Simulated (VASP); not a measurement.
# Rh (Im-3m) in VASP: relaxation of cell and atoms with PBE

Aim: the relaxation of cell and atoms of Rh with PBE.

Program: VASP 6.6.1. These are calculated values, not measurements. Logs are shortened: lines on timing, memory, paths and dates and some standing lists are left out, and cuts for length are marked.

## 1. The cell of the first run

It takes space group Im-3m (No. 229, cubic). Conventional cell: a = 3.072 Å, b = 3.072 Å, c = 3.072 Å, α = 90.00°, β = 90.00°, γ = 90.00°. Rh (site symmetry m-3m) has 14 Rh at 2.66 to 3.07 Å within 3.5 Å.

This isn't the form of Rh at room conditions, which is fcc.

## 2. Relaxation of cell and atoms, PBE, non-collinear spin, zero start, spin-orbit coupling

Input file INCAR:

```
SYSTEM = Rh
PREC = Accurate
ENCUT = 500
EDIFF = 1E-7
ISMEAR = -1
SIGMA = 0.05
LREAL = .False.
LASPH = .True.
NELM = 200
ALGO = Normal
ISIF = 3
LWAVE = .False.
LCHARG = .False.
MAGMOM = 0 0 0
LORBIT = 11
LSORBIT = .True.
GGA_COMPAT = .False.
LORBMOM = .True.
LMAXMIX = 4
GGA = PE
IBRION = 2
NSW = 45
EDIFFG = -0.005
NELMIN = 4
```

Input file KPOINTS:

```
Automatic mesh
0
Gamma
  19 19 19
  0 0 0
```

Input file POSCAR:

```
Rh
1.0
   -1.5358168106      1.5358168106      1.5358168106
    1.5358168106     -1.5358168106      1.5358168106
    1.5358168106      1.5358168106     -1.5358168106
Rh
1
Direct
    0.0000000000      0.0000000000      0.0000000000
```

Potentials or basis: VASP PAW PBE potentials, release 64 (Rh_pv).

Run with:

```bash
> cat potpaw_PBE.64/Rh_pv/POTCAR > POTCAR
> mpirun -np 1 vasp_ncl > vasp.out
```

OUTCAR:

```text
SYSTEM = Rh
   PREC = Accurate
   ENCUT = 500
   EDIFF = 1E-7
   ISMEAR = -1
   LREAL = .False.
   LASPH = .True.
   NELM = 200
   ISIF = 3
   LORBIT = 11
   LSORBIT = .True.
   GGA = PE
   IBRION = 2
   NSW = 45
   EDIFFG = -0.005
   NELMIN = 4

 ion  position               nearest neighbor table
   1  0.000  0.000  0.000-

  LATTYP: Found a body centered cubic cell.
 ALAT       =     3.0716336212

  Lattice vectors:

 A1 = (  -1.5358168106,   1.5358168106,   1.5358168106)
 A2 = (   1.5358168106,  -1.5358168106,   1.5358168106)
 A3 = (   1.5358168106,   1.5358168106,  -1.5358168106)

Analysis of symmetry for initial positions (statically):
=====================================================================
 Subroutine PRICEL returns:
 Original cell was already a primitive cell.

 Routine SETGRP: Setting up the symmetry group for a
 body centered cubic supercell.

 Subroutine GETGRP returns: Found 48 space group operations
 (whereof 48 operations were pure point group operations)
 out of a pool of 48 trial point group operations.

The static configuration has the point symmetry O_h .

Analysis of symmetry for dynamics (positions and initial velocities):
=====================================================================
 Subroutine PRICEL returns:
 Original cell was already a primitive cell.

 Routine SETGRP: Setting up the symmetry group for a
 body centered cubic supercell.

 Subroutine GETGRP returns: Found 48 space group operations
 (whereof 48 operations were pure point group operations)
 out of a pool of 48 trial point group operations.

The dynamic configuration has the point symmetry O_h .

Analysis of structural, dynamic, and magnetic symmetry:
=====================================================================
 Subroutine PRICEL returns:
 Original cell was already a primitive cell.

 Routine SETGRP: Setting up the symmetry group for a
 body centered cubic supercell.

 Subroutine GETGRP returns: Found 48 space group operations
 (whereof 48 operations were pure point group operations)
 out of a pool of 48 trial point group operations.

The overall configuration has the point symmetry O_h .

 Subroutine INISYM returns: Found 48 space group operations
 (whereof 48 operations are pure point group operations),
 and found     1 'primitive' translations

----------------------------------------------------------------------------------------

                                     Primitive cell

  volume of cell :      14.4903

  direct lattice vectors                    reciprocal lattice vectors
    -1.535816811  1.535816811  1.535816811     0.000000000  0.325559661  0.325559661
     1.535816811 -1.535816811  1.535816811     0.325559661  0.000000000  0.325559661
     1.535816811  1.535816811 -1.535816811     0.325559661  0.325559661  0.000000000

  length of vectors
     2.660112747  2.660112747  2.660112747     0.460410888  0.460410888  0.460410888

  position of ions in fractional coordinates (direct lattice)
     0.000000000  0.000000000  0.000000000

  ion indices of the primitive-cell ions
   primitive index   ion index
                 1           1

----------------------------------------------------------------------------------------

 KPOINTS: Automatic mesh

Automatic generation of k-mesh.
 Grid dimensions read from file:
 generate k-points for:   19   19   19

 Generating k-lattice:

  Cartesian coordinates                     Fractional coordinates (reciprocal lattice)
     0.000000000  0.017134719  0.017134719     0.052631579  0.000000000  0.000000000
     0.017134719  0.000000000  0.017134719     0.000000000  0.052631579  0.000000000
     0.017134719  0.017134719  0.000000000     0.000000000  0.000000000  0.052631579

[... 62 lines left out ...]
   ISIF   =      3    stress and relaxation
   ISYM   =      2    0-nonsym 1-usesym 2-fastsym
   POTIM  = 0.5000    time-step for ionic-motion
   TEBEG  =    0.0;   TEEND  =   0.0 temperature during run
   PSTRESS=    0.0 pullay stress
   NELECT =      15.0000    total number of electrons
   NUPDOWN=      -1.0000    fix difference up-down
   EMIN   =  10.00;   EMAX   =-10.00  energy-range for DOS
   EFERMI =   0.00;   METHOD = LEGACY
   ISMEAR =    -1;   SIGMA  =   0.05  broadening in eV -4-tet -1-fermi 0-gaus
   EFERMI_NEDOS =   21; number of points for ismear=-14 and -15
   IALGO  =     38    algorithm
   IMIX   =      4    mixing-type and parameters
     AMIX     =   0.40;   BMIX     =  1.00
     AMIX_MAG =   1.60;   BMIX_MAG =  1.00
  volume/ion in A,a.u.               =      14.49        97.79
  Fermi-wavevector in a.u.,A,eV,Ry     =   1.656072  3.129522 37.314983  2.742574
  Thomas-Fermi vector in A             =   2.744059
   LORBIT       =     11    0 simple, 1 ext, 2 COOP (PROOUT), +10 PAW based schemes
   GGA     = PE    functional components
   LHFCALC =     F    Hartree Fock is set to
   AEXX    =    0.0000 exact exchange contribution
   IVDW    =     0    specifies the selected vdW correction
   LEPSILON=     F    determine dielectric tensor
   LRPA    =     F    only Hartree local field effects (RPA)
 conjugate gradient relaxation of ions
  energy-cutoff  :      500.00
  volume of cell :       14.49
 maximum number of plane-waves:       756
   NGX =  9   NGY =  9   NGZ =  9

--------------------------------------- Ionic step        1  -------------------------------------------

 number of electron      15.0000000 magnetization       0.0000000      0.0000000      0.0000000

 number of electron      15.0000005 magnetization      -0.0000000      0.0000000      0.0000000

 number of electron      15.0000005 magnetization       0.0000000     -0.0000000     -0.0000000

 Free energy of the ion-electron system (eV)
  ---------------------------------------------------
  ext. energy  EPLUGINS =         0.00000000
  ---------------------------------------------------
  free energy    TOTEN  =        -7.07555102 eV

  energy without entropy =       -7.05212583  energy(sigma->0) =       -7.06383843

------------------------ aborting loop because EDIFF is reached ----------------------------------------

  FORCE on cell =-STRESS in cart. coord.  units (eV):
  Direction    XX          YY          ZZ          XY          YZ          ZX
  --------------------------------------------------------------------------------------
  -------------------------------------------------------------------------------------
  Total        0.0161084      0.0161084      0.0161084      0.0000000      0.0000000     -0.0000000
  in kB        1.7810820      1.7810820      1.7810820      0.0000000      0.0000000     -0.0000000
  external PRESSURE =       1.7810820 kB  Pullay stress =       0.0000000 kB
[... 61 lines left out ...]
 number of electron      15.0000005 magnetization      -0.0000000      0.0000000     -0.0000000

 number of electron      15.0000005 magnetization       0.0000000     -0.0000000      0.0000000

 Free energy of the ion-electron system (eV)
  ---------------------------------------------------
  ext. energy  EPLUGINS =         0.00000000
  ---------------------------------------------------
  free energy    TOTEN  =        -7.07555756 eV

  energy without entropy =       -7.05211064  energy(sigma->0) =       -7.06383410

 E-fermi :  10.7985     XC(G=0): -13.6717

 val. band max:       10.7983788772   @ k =  -0.2105   0.2632   0.0526
 cond. band min:      10.8021475359   @ k =   0.3684   0.1053   0.0526
 fundamental gap:      0.0037686587
 Fermi energy:        10.7984879344

 k-point     1 :       0.0000    0.0000    0.0000
  band No.  band energies     occupation
      1     -37.7612      1.00000
      2     -37.7612      1.00000
      3     -33.9202      1.00000
      4     -33.9202      1.00000
      5     -33.9202      1.00000
      6     -33.9202      1.00000
[... 589 lines left out ...]
     21      26.0832      0.00000
     22      26.0832      0.00000

 [... further k-points ...]

------------------------ aborting loop because EDIFF is reached ----------------------------------------

  FORCE on cell =-STRESS in cart. coord.  units (eV):
  Direction    XX          YY          ZZ          XY          YZ          ZX
  --------------------------------------------------------------------------------------
  -------------------------------------------------------------------------------------
  Total        0.0012562      0.0012562      0.0012562      0.0000000      0.0000000      0.0000000
  in kB        0.1387916      0.1387916      0.1387916      0.0000000      0.0000000      0.0000000
  external PRESSURE =       0.1387916 kB  Pullay stress =       0.0000000 kB
[... 16 lines left out ...]
  FREE ENERGIE OF THE ION-ELECTRON SYSTEM (eV)
  ---------------------------------------------------
  free  energy   TOTEN  =        -7.0755575565 eV

  energy  without entropy=       -7.0521106449  energy(sigma->0) =       -7.06383410

 reached required accuracy - stopping structural energy minimisation

 orbital moment (x)

 # of ion     p       d       tot
 ----------------------------------------
  1         0.000   0.000   0.000
 ----------------------------------------
            0.000   0.000   0.000

 orbital moment (y)

 # of ion     p       d       tot
 ----------------------------------------
  1         0.000  -0.000  -0.000
 ----------------------------------------
            0.000  -0.000  -0.000

 orbital moment (z)

 # of ion     p       d       tot
 ----------------------------------------
  1         0.000   0.000   0.000
 ----------------------------------------
            0.000   0.000   0.000

 Spin-Orbit-Coupling matrix elements

 Ion:    1  E_soc:     -0.3225771
 l=   1
     0.0000000    -0.0414962    -0.0414962
    -0.0414962     0.0000000    -0.0414962
    -0.0414962    -0.0414962     0.0000000
 l=   2
     0.0000000    -0.0013734     0.0000000    -0.0013734    -0.0108933
    -0.0013734     0.0000000    -0.0081700    -0.0013734    -0.0027233
     0.0000000    -0.0081700     0.0000000    -0.0081700     0.0000000
    -0.0013734    -0.0013734    -0.0081700     0.0000000    -0.0027233
    -0.0108933    -0.0027233     0.0000000    -0.0027233     0.0000000
 l=   3
     0.0000000     0.0000000     0.0000000     0.0000000     0.0000000     0.0000000     0.0000000
     0.0000000     0.0000000     0.0000000     0.0000000     0.0000000     0.0000000     0.0000000
     0.0000000     0.0000000     0.0000000     0.0000000     0.0000000     0.0000000     0.0000000
     0.0000000     0.0000000     0.0000000     0.0000000     0.0000000     0.0000000     0.0000000
     0.0000000     0.0000000     0.0000000     0.0000000     0.0000000     0.0000000     0.0000000
     0.0000000     0.0000000     0.0000000     0.0000000     0.0000000     0.0000000     0.0000000
     0.0000000     0.0000000     0.0000000     0.0000000     0.0000000     0.0000000     0.0000000

 total charge

# of ion       s       p       d       tot
------------------------------------------
    1        0.381   6.255   7.087  13.724

 magnetization (x)

# of ion       s       p       d       tot
------------------------------------------
    1       -0.000  -0.000   0.000   0.000

 magnetization (y)

# of ion       s       p       d       tot
------------------------------------------
    1        0.000   0.000   0.000   0.000

 magnetization (z)

# of ion       s       p       d       tot
------------------------------------------
    1        0.000   0.000  -0.000   0.000
```

Run time: 6.9 min. Hardware: 1 thread of Oxide Virtual Turin-like, shared host; peak memory 0.2 GiB.

What came out:

| Property | Result |
| --- | --- |
| Free energy | -7.0756 eV |
| Relaxed volume | 14.50 Å³/atom |
| Relaxed cell | a = 2.661 Å, b = 2.661 Å, c = 2.661 Å, α = 109.47°, β = 109.47°, γ = 109.47° |
| Space group after relaxing (to 0.1 Å) | Im-3m (No. 229) |
| Energy gained by relaxing | 0.0 meV/atom |
| Ionic steps | 3 |
| Pressure after relaxing | 0.0 GPa |
| Net moment | 0.00 μB per cell |
| Valence electrons inside the program's atomic spheres | Rh 13.72 |

Final structure:
```xyz
1
Lattice="-1.5362 1.5362 1.5362 1.5362 -1.5362 1.5362 1.5362 1.5362 -1.5362" Properties=species:S:1:pos:R:3 pbc="T T T"
Rh    0.0000    0.0000    0.0000
```

Moments on the atoms (μB; x, y, z):
```
Rh  0.00 0.00 0.00
```
